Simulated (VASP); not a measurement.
O:

```xyz
1
Lattice="0.0000 1.7718 1.7718 1.7718 0.0000 1.7718 1.7718 1.7718 0.0000" Properties=species:S:1:pos:R:3 pbc="T T T"
O     0.0000    0.0000    0.0000
```

| Property | Result |
| --- | --- |
| Program | VASP 6.6.1 |
| Task | relaxation of cell and atoms |
| Functional | PBE |
| Potentials or basis | VASP PAW PBE potentials, release 64 (O) |
| Cutoff | 600 eV |
| k mesh | 16 × 16 × 16 |
| Occupations | fermi-dirac, width 0.03 eV |
| Spin | no spin polarisation |

At the start: pressure -21.0 GPa; volume 11.12 Å³/atom.

Where does the relaxation end?

Over 17 steps the energy falls by 293.2 meV/atom and the volume is 7.96 Å³/atom (-28.5 %); space group Fm-3m (No. 225, to 0.1 Å) before and after.

The path:
```csv
step,energy change (eV),largest force (eV/Å),pressure (GPa),volume (Å³)
1,0.0000,0.0000,-21.03,11.12
2,-0.2499,0.0000,-12.70,8.94
3,-0.2925,0.0000,-1.90,8.07
4,-0.2932,0.0000,0.39,7.94
5,-0.2931,0.0000,-0.64,7.99
6,-0.2931,0.0000,-0.62,7.99
7,-0.2931,0.0000,-0.58,7.99
8,-0.2931,0.0000,-0.58,7.99
9,-0.2931,0.0000,-0.57,7.99
10,-0.2931,0.0000,-0.57,7.99
11,-0.2932,0.0000,-0.56,7.99
12,-0.2932,0.0000,-0.55,7.99
13,-0.2932,0.0000,-0.52,7.99
14,-0.2932,0.0000,-0.46,7.98
15,-0.2932,0.0000,-0.35,7.98
16,-0.2932,0.0000,-0.11,7.96
17,-0.2932,0.0000,0.00,7.96
```

Final structure:
```cif
data_structure
_symmetry_space_group_name_H-M 'P 1'
_symmetry_Int_Tables_number 1
_cell_length_a 2.2410
_cell_length_b 2.2410
_cell_length_c 2.2410
_cell_angle_alpha 60.000
_cell_angle_beta 60.000
_cell_angle_gamma 60.000
_cell_volume 7.96
loop_
_atom_site_label
_atom_site_type_symbol
_atom_site_fract_x
_atom_site_fract_y
_atom_site_fract_z
_atom_site_occupancy
O1 O 0.00000 0.00000 0.00000 1
```

Caveat: the volume moved by over 15 % at a fixed basis, so the end points are rough.

Time and hardware: the PBE cell relaxation behind this took 72 s on one MPI rank of Intel Xeon 8481C. Command: `mpirun -np 1 vasp_std > vasp.out`. The host was shared with other jobs, which can slow a run.
